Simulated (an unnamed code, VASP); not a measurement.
Two plane-wave programs on La

```
CELL_PARAMETERS angstrom
3.77270 0.00000 0.00000
-1.88635 3.26725 0.00000
0.00000 0.00000 12.11270
ATOMIC_POSITIONS crystal
La 0.00000 0.00000 0.00000
La 0.00000 0.00000 0.50000
La 0.33333 0.66667 0.75000
La 0.66667 0.33333 0.25000
```

Alike in both runs: task single point; functional PBE; k mesh 10 × 10 × 3; no spin polarisation.

|  | VASP | unnamed code |
| --- | --- | --- |
| version | VASP 6.6.1 | unnamed code |
| potentials or method | VASP PAW PBE potentials, release 64 (La) | plane waves (420 eV) with PAW, scalar-relativistic |
| plane-wave cutoff (eV) | 520 | 420 |
| occupations | methfessel-paxton of order 1, width 0.3 eV | cold, width 0.3 eV |
| valence electrons in the cell | 44 | 44 |

|  | VASP | unnamed code | unnamed code less VASP |
| --- | --- | --- | --- |
| pressure (GPa) | 0.0 | -0.1 | -0.11 |
| traceless stress, the component that is largest in VASP (GPa) | -0.06 | 0.04 | +0.100 |

Neither program's run includes spin-orbit coupling.

Run times:

- unnamed code: 11 s of wall time on 1 thread of an Intel Xeon Platinum 8259CL (Skylake/Cascade Lake), started by `dft run input.yaml --threads 1 --pin off --max-ram 3584MiB --backend cpu --events-out ev --progress --plain --runs-dir out`.

Each time is that of a single run on a shared host, so it is rough. A run may also have computed things that aren't shown. The unnamed code was a development build.
